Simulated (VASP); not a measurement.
# Al2O3 (R32) in VASP: notebook, part 2 of 3

VASP 6.6.1.

## Step 3: Single point, PBE

This run uses another cell than the first one, of 9.20 Å³/atom, 1.277 times its volume.

Contents of INCAR:

```
PREC = Accurate
ENCUT = 600
EDIFF = 1E-6
ISMEAR = 0
SIGMA = 0.1
LREAL = F
LASPH = T
NELM = 120
ALGO = Normal
ISIF = 2
LWAVE = F
LCHARG = T
GGA = PE
LELF = T
LVHAR = T
NBANDS = 20
GGA_COMPAT = F
```

Contents of KPOINTS:

```
regular mesh
0
Gamma
  6 6 6
```

Contents of POSCAR:

```
Al2O3
1.0
    2.3582578632      1.3615408121      2.3864860207
   -2.3582578632      1.3615408121      2.3864860207
    0.0000000000     -2.7230816243      2.3864860207
Al O
2 3
Direct
    0.2993208954      0.2993208954      0.2993208954
    0.7006791046      0.7006791046      0.7006791046
    0.1972350473      0.8027649527      0.5000000000
    0.5000000000      0.1972350473      0.8027649527
    0.8027649527      0.5000000000      0.1972350473
```

Potentials or basis: VASP PAW PBE potentials, release 64 (Al, O).

Run with:

```bash
> cat potpaw_PBE.64/Al/POTCAR potpaw_PBE.64/O/POTCAR > POTCAR
> mpirun -np 1 vasp_std > vasp.out
```

OUTCAR:

```text
PREC = Accurate
   ENCUT = 600
   EDIFF = 1E-6
   ISMEAR = 0
   LREAL = F
   LASPH = T
   NELM = 120
   ISIF = 2
   GGA = PE

 ion  position               nearest neighbor table
   1  0.299  0.299  0.299-   3 1.90   5 1.90   4 1.90   5 2.03   3 2.03   4 2.03   2 2.77   2 2.77
                             2 2.77   2 2.87   2 3.32   2 3.32   2 3.32
   2  0.701  0.701  0.701-   3 1.90   4 1.90   5 1.90   4 2.03   3 2.03   5 2.03   1 2.77   1 2.77
                             1 2.77   1 2.87   1 3.32   1 3.32   1 3.32
   3  0.197  0.803  0.500-   1 1.90   2 1.90   2 2.03   1 2.03
   4  0.500  0.197  0.803-   2 1.90   1 1.90   2 2.03   1 2.03
   5  0.803  0.500  0.197-   1 1.90   2 1.90   1 2.03   2 2.03

  LATTYP: Found a trigonal (rhomboedric) cell.
 ALAT       =     3.6208409326
 COS(alpha) =     0.1516136241

  Lattice vectors:

 A1 = (   2.3582578632,   1.3615408121,   2.3864860207)
 A2 = (  -2.3582578632,   1.3615408121,   2.3864860207)
 A3 = (   0.0000000000,  -2.7230816243,   2.3864860207)

Analysis of symmetry for initial positions (statically):
=====================================================================
 Subroutine PRICEL returns:
 Original cell was already a primitive cell.

 Routine SETGRP: Setting up the symmetry group for a
 trigonal (rhombohedral) supercell.

 Subroutine GETGRP returns: Found  6 space group operations
 (whereof  6 operations were pure point group operations)
 out of a pool of 12 trial point group operations.

The static configuration has the point symmetry D_3 .

Analysis of symmetry for dynamics (positions and initial velocities):
=====================================================================
 Subroutine PRICEL returns:
 Original cell was already a primitive cell.

 Routine SETGRP: Setting up the symmetry group for a
 trigonal (rhombohedral) supercell.

 Subroutine GETGRP returns: Found  6 space group operations
 (whereof  6 operations were pure point group operations)
[... 122 lines left out ...]
   EFERMI =   0.00;   METHOD = LEGACY
   ISMEAR =     0;   SIGMA  =   0.10  broadening in eV -4-tet -1-fermi 0-gaus
   EFERMI_NEDOS =   21; number of points for ismear=-14 and -15
   IALGO  =     38    algorithm
   IMIX   =      4    mixing-type and parameters
     AMIX     =   0.40;   BMIX     =  1.00
     AMIX_MAG =   1.60;   BMIX_MAG =  1.00
  volume/ion in A,a.u.               =       9.20        62.05
  Fermi-wavevector in a.u.,A,eV,Ry     =   1.318159  2.490960 23.640718  1.737544
  Thomas-Fermi vector in A             =   2.448149
   LORBIT       =      0    0 simple, 1 ext, 2 COOP (PROOUT), +10 PAW based schemes
   GGA     = PE    functional components
   LHFCALC =     F    Hartree Fock is set to
   AEXX    =    0.0000 exact exchange contribution
   IVDW    =     0    specifies the selected vdW correction
   LEPSILON=     F    determine dielectric tensor
   LRPA    =     F    only Hartree local field effects (RPA)
 non-spin polarized calculation
 Gauss-broadening in eV      SIGMA  =   0.10
  energy-cutoff  :      600.00
  volume of cell :       45.98
 maximum number of plane-waves:      1558
 NGX is ok and might be reduce to    30
   NGX = 15   NGY = 15   NGZ = 15

 number of electron      24.0000014 magnetization

 Free energy of the ion-electron system (eV)
  ---------------------------------------------------
  ext. energy  EPLUGINS =         0.00000000
  ---------------------------------------------------
  free energy    TOTEN  =       -35.36597871 eV

  energy without entropy =      -35.36597871  energy(sigma->0) =      -35.36597871

 E-fermi :   6.9539     XC(G=0): -11.2675

 val. band max:        6.5187930412   @ k =   0.3333   0.3333   0.3333
 cond. band min:       9.8765183143   @ k =   0.0000   0.0000   0.0000
 fundamental gap:      3.3577252731
 Fermi energy:         6.9539067059

 k-point     1 :       0.0000    0.0000    0.0000
  band No.  band energies     occupation
      1     -13.3817      2.00000
      2     -10.3086      2.00000
      3     -10.3086      2.00000
      4       1.1882      2.00000
      5       1.1882      2.00000
      6       1.2192      2.00000
[... 541 lines left out ...]
     19      21.2174      0.00000
     20      21.7751      0.00000

 [... further k-points ...]
[... 5 lines left out ...]
  --------------------------------------------------------------------------------------
  -------------------------------------------------------------------------------------
  Total       -0.0965770     -0.0965770     -0.1581280      0.0000000      0.0000000     -0.0000000
  in kB       -3.3655206     -3.3655206     -5.5104529      0.0000000      0.0000000     -0.0000000
  external PRESSURE =      -4.0804980 kB  Pullay stress =       0.0000000 kB

 VOLUME and BASIS-vectors are now :
 -----------------------------------------------------------------------------
  energy-cutoff  :      600.00
  volume of cell :       45.98
      direct lattice vectors                 reciprocal lattice vectors
     2.358257863  1.361540812  2.386486021     0.212020919  0.122410335  0.139675376
    -2.358257863  1.361540812  2.386486021    -0.212020919  0.122410335  0.139675376
     0.000000000 -2.723081624  2.386486021     0.000000000 -0.244820670  0.139675376

 POSITION                                       TOTAL-FORCE (eV/Angst)
 -----------------------------------------------------------------------------------
      0.00000     -0.00000      2.14298        -0.000000     -0.000000      0.010209
      0.00000     -0.00000      5.01648        -0.000000      0.000000     -0.010209
     -1.42800     -0.00000      3.57973        -0.000703      0.000000      0.000000
      0.71400     -1.23668      3.57973         0.000351     -0.000609     -0.000000
      0.71400      1.23668      3.57973         0.000351      0.000609     -0.000000
 -----------------------------------------------------------------------------------
    total drift:                                0.000000      0.000000      0.000000

  FREE ENERGIE OF THE ION-ELECTRON SYSTEM (eV)
  ---------------------------------------------------
  free  energy   TOTEN  =       -35.3659787065 eV

  energy  without entropy=      -35.3659787065  energy(sigma->0) =      -35.36597871
```

OSZICAR:

```text
N       E                     dE             d eps       ncg     rms          rms(c)
DAV:   1     0.105344376816E+03    0.10534E+03   -0.14077E+04  1288   0.127E+03
DAV:   2    -0.339220361690E+02   -0.13927E+03   -0.13356E+03  1496   0.255E+02
DAV:   3    -0.399204040282E+02   -0.59984E+01   -0.59800E+01  1660   0.537E+01
DAV:   4    -0.399566163870E+02   -0.36212E-01   -0.36207E-01  1516   0.463E+00
DAV:   5    -0.399570388534E+02   -0.42247E-03   -0.42246E-03  1616   0.506E-01    0.127E+01
DAV:   6    -0.353967985845E+02    0.45602E+01   -0.14655E+01  1460   0.260E+01    0.420E+00
DAV:   7    -0.353763027721E+02    0.20496E-01   -0.30240E-01  1484   0.379E+00    0.233E+00
DAV:   8    -0.353644315312E+02    0.11871E-01   -0.54648E-02  1516   0.230E+00    0.406E-01
DAV:   9    -0.353654810407E+02   -0.10495E-02   -0.73386E-03  1712   0.560E-01    0.231E-01
DAV:  10    -0.353659991597E+02   -0.51812E-03   -0.70902E-04  1384   0.188E-01    0.488E-02
DAV:  11    -0.353659761205E+02    0.23039E-04   -0.15102E-04  1600   0.910E-02    0.162E-02
DAV:  12    -0.353659792059E+02   -0.30854E-05   -0.10995E-05  1408   0.253E-02    0.570E-03
DAV:  13    -0.353659787065E+02    0.49934E-06   -0.28204E-06  1492   0.118E-02
   1 F= -.35365979E+02 E0= -.35365979E+02  d E =-.313162E-11
```

stdout:

```text
POSCAR found type information on POSCAR AlO
 POSCAR found :  2 types and       5 ions
 scaLAPACK will be used
 LDA part: xc-table for (Slater+PW92), standard interpolation
 POSCAR, INCAR and KPOINTS ok, starting setup
 FFT: planning ... GRIDC
 FFT: planning ... GRID_SOFT
 FFT: planning ... GRID
 WAVECAR not read
 entering main loop
```

Run time: 16 s. Hardware: 1 thread of Intel Xeon 6975P-C (Granite Rapids), shared host; peak memory 0.17 GiB.

Results:

```yaml
Free_energy: -35.3660 eV
Pressure: -0.4 GPa
Largest_force: 0.010 eV/Å
Band_gap_on_the_k_mesh: 3.36 eV, indirect (least direct gap 4.38 eV)
```

Forces in eV/Å, atoms in the order of the input:
```
Al   0.000  0.000  0.010
Al   0.000  0.000 -0.010
O   -0.001  0.000  0.000
O    0.000 -0.001  0.000
O    0.000  0.001  0.000
```

A k mesh can miss the band edges. A hybrid or GW would open this gap; PBE tends to underestimate it.

## Step 4: Single point, PBE

This run uses another cell than the first one, of 9.20 Å³/atom, 1.277 times its volume.

Contents of INCAR:

```
PREC     = Accurate       # precision mode
ENCUT    = 600            # plane-wave cutoff, eV
EDIFF    = 1E-6           # SCF threshold, eV
ISMEAR   = 0              # smearing method
SIGMA    = 0.02           # smearing width, eV
LREAL    = F              # projectors in reciprocal space
LASPH    = T              # aspherical terms in the spheres
NELM     = 120            # most SCF steps
ALGO     = Normal         # electronic algorithm
ISIF     = 2              # what is computed and relaxed
LWAVE    = F              # write WAVECAR
LCHARG   = F              # write CHGCAR
GGA      = PE             # functional
NBANDS   = 20             # bands
GGA_COMPAT= F
```

Contents of KPOINTS:

```
Automatic mesh
0
Gamma
  6 6 6
```

Contents of POSCAR:

```
Al2O3
1.0
    2.3584969090      1.3616788253      2.3859612841
   -2.3584969090      1.3616788253      2.3859612841
    0.0000000000     -2.7233576507      2.3859612841
Al O
2 3
Direct
    0.2993719317      0.2993719317      0.2993719317
    0.7006280683      0.7006280683      0.7006280683
    0.1971680013      0.8028319987      0.5000000000
    0.5000000000      0.1971680013      0.8028319987
    0.8028319987      0.5000000000      0.1971680013
```

Potentials or basis: VASP PAW PBE potentials, release 64 (Al, O).

Run with:

```bash
> cat potpaw_PBE.64/Al/POTCAR potpaw_PBE.64/O/POTCAR > POTCAR
> mpirun -np 1 vasp_std > vasp.out
```

OUTCAR:

```text
PREC = Accurate
   ENCUT = 600
   EDIFF = 1E-6
   ISMEAR = 0
   LREAL = F
   LASPH = T
   NELM = 120
   ISIF = 2
   GGA = PE

 ion  position               nearest neighbor table
   1  0.299  0.299  0.299-   5 1.90   3 1.90   4 1.90   3 2.03   5 2.03   4 2.03   2 2.77   2 2.77
                             2 2.77   2 2.87   2 3.32   2 3.32   2 3.32
   2  0.701  0.701  0.701-   4 1.90   3 1.90   5 1.90   3 2.03   4 2.03   5 2.03   1 2.77   1 2.77
                             1 2.77   1 2.87   1 3.32   1 3.32   1 3.32
   3  0.197  0.803  0.500-   1 1.90   2 1.90   2 2.03   1 2.03
   4  0.500  0.197  0.803-   2 1.90   1 1.90   2 2.03   1 2.03
   5  0.803  0.500  0.197-   1 1.90   2 1.90   1 2.03   2 2.03

  LATTYP: Found a trigonal (rhomboedric) cell.
 ALAT       =     3.6207027139
 COS(alpha) =     0.1513768334

  Lattice vectors:

 A1 = (   2.3584969090,   1.3616788253,   2.3859612841)
 A2 = (  -2.3584969090,   1.3616788253,   2.3859612841)
 A3 = (   0.0000000000,  -2.7233576507,   2.3859612841)

Analysis of symmetry for initial positions (statically):
=====================================================================
 Subroutine PRICEL returns:
 Original cell was already a primitive cell.
[... 173 lines left out ...]
  free energy    TOTEN  =       -35.36597990 eV

  energy without entropy =      -35.36597990  energy(sigma->0) =      -35.36597990

 E-fermi :   6.7083     XC(G=0): -11.2675

 val. band max:        6.5212330571   @ k =   0.3333   0.3333   0.3333
 cond. band min:       9.8773801723   @ k =   0.0000   0.0000   0.0000
 fundamental gap:      3.3561471152
 Fermi energy:         6.7083117715

 k-point     1 :       0.0000    0.0000    0.0000
  band No.  band energies     occupation
      1     -13.3818      2.00000
      2     -10.3088      2.00000
      3     -10.3088      2.00000
      4       1.1887      2.00000
      5       1.1887      2.00000
      6       1.2197      2.00000
[... 541 lines left out ...]
     19      21.2184      0.00000
     20      21.7748      0.00000

 [... further k-points ...]
[... 5 lines left out ...]
  --------------------------------------------------------------------------------------
  -------------------------------------------------------------------------------------
  Total       -0.1172030     -0.1172030     -0.1118587      0.0000000      0.0000000     -0.0000000
  in kB       -4.0843667     -4.0843667     -3.8981260      0.0000000      0.0000000     -0.0000000
  external PRESSURE =      -4.0222865 kB  Pullay stress =       0.0000000 kB

 VOLUME and BASIS-vectors are now :
 -----------------------------------------------------------------------------
  energy-cutoff  :      600.00
  volume of cell :       45.98
      direct lattice vectors                 reciprocal lattice vectors
     2.358496909  1.361678825  2.385961284     0.211999430  0.122397928  0.139706095
    -2.358496909  1.361678825  2.385961284    -0.211999430  0.122397928  0.139706095
     0.000000000 -2.723357651  2.385961284     0.000000000 -0.244795856  0.139706095

 POSITION                                       TOTAL-FORCE (eV/Angst)
 -----------------------------------------------------------------------------------
      0.00000     -0.00000      2.14287        -0.000000     -0.000000      0.006747
      0.00000     -0.00000      5.01501        -0.000000      0.000000     -0.006747
     -1.42846     -0.00000      3.57894         0.007800     -0.000000      0.000000
      0.71423     -1.23708      3.57894        -0.003900      0.006755     -0.000000
      0.71423      1.23708      3.57894        -0.003900     -0.006755     -0.000000
 -----------------------------------------------------------------------------------
    total drift:                                0.000000      0.000000     -0.000000

  FREE ENERGIE OF THE ION-ELECTRON SYSTEM (eV)
  ---------------------------------------------------
  free  energy   TOTEN  =       -35.3659799036 eV

  energy  without entropy=      -35.3659799036  energy(sigma->0) =      -35.36597990
```

OSZICAR:

```text
N       E                     dE             d eps       ncg     rms          rms(c)
DAV:   1     0.106437636477E+03    0.10644E+03   -0.14065E+04  1288   0.127E+03
DAV:   2    -0.337375750643E+02   -0.14018E+03   -0.13533E+03  1500   0.253E+02
DAV:   3    -0.399176967155E+02   -0.61801E+01   -0.61594E+01  1628   0.541E+01
DAV:   4    -0.399565878046E+02   -0.38891E-01   -0.38886E-01  1520   0.482E+00
DAV:   5    -0.399570326731E+02   -0.44487E-03   -0.44486E-03  1632   0.520E-01    0.127E+01
DAV:   6    -0.353970296722E+02    0.45600E+01   -0.14653E+01  1452   0.260E+01    0.420E+00
DAV:   7    -0.353762784197E+02    0.20751E-01   -0.30043E-01  1480   0.378E+00    0.233E+00
DAV:   8    -0.353644211809E+02    0.11857E-01   -0.54516E-02  1508   0.230E+00    0.405E-01
DAV:   9    -0.353654825877E+02   -0.10614E-02   -0.72997E-03  1704   0.559E-01    0.231E-01
DAV:  10    -0.353660001236E+02   -0.51754E-03   -0.70643E-04  1388   0.187E-01    0.485E-02
DAV:  11    -0.353659773301E+02    0.22793E-04   -0.14997E-04  1600   0.907E-02    0.162E-02
DAV:  12    -0.353659803935E+02   -0.30635E-05   -0.10981E-05  1428   0.252E-02    0.566E-03
DAV:  13    -0.353659799036E+02    0.48994E-06   -0.27888E-06  1492   0.118E-02
   1 F= -.35365980E+02 E0= -.35365980E+02  d E =-.104701E-41
```

stdout:

```text
POSCAR found type information on POSCAR AlO
 POSCAR found :  2 types and       5 ions
 scaLAPACK will be used
 LDA part: xc-table for (Slater+PW92), standard interpolation
 POSCAR, INCAR and KPOINTS ok, starting setup
 FFT: planning ... GRIDC
 FFT: planning ... GRID_SOFT
 FFT: planning ... GRID
 WAVECAR not read
 entering main loop
```

It took 14 s on 1 thread of Intel Xeon 6975P-C (Granite Rapids), shared host; peak memory 0.17 GiB.

What came out:

* Free energy: -35.3660 eV
* Pressure: -0.4 GPa
* Largest force: 0.008 eV/Å
* Band gap on the k mesh: 3.36 eV, indirect (least direct gap 4.37 eV)

Forces on the atoms (eV/Å):
```
Al   0.000  0.000  0.007
Al   0.000  0.000 -0.007
O    0.008  0.000  0.000
O   -0.004  0.007  0.000
O   -0.004 -0.007  0.000
```

Levels at points of the mesh, in eV from the valence-band top:
```
           k point  band 8  band 9  band 10  band 11  band 12  band 13  band 14  band 15  band 16  band 17
(0.00, 0.00, 0.00)   -3.40   -3.40    -1.39    -1.39    -1.02     3.36     7.29     7.29     8.45    10.83
(0.50, 0.00, 0.00)   -3.02   -2.66    -2.34    -1.68    -1.24     5.27     6.98     7.73    10.62    11.35
(0.50, 0.50, 0.00)   -3.41   -2.76    -1.78    -1.54    -0.17     6.59     7.35     7.64    10.77    11.83
(0.50, 0.50, 0.50)   -3.92   -1.87    -1.87    -0.39    -0.39     8.55     8.55     9.06     9.80    11.05
```

A k mesh can miss the band edges. PBE gaps usually lie below the measured ones, often by a third to a half.

(Part 2 of 3 ends here.)
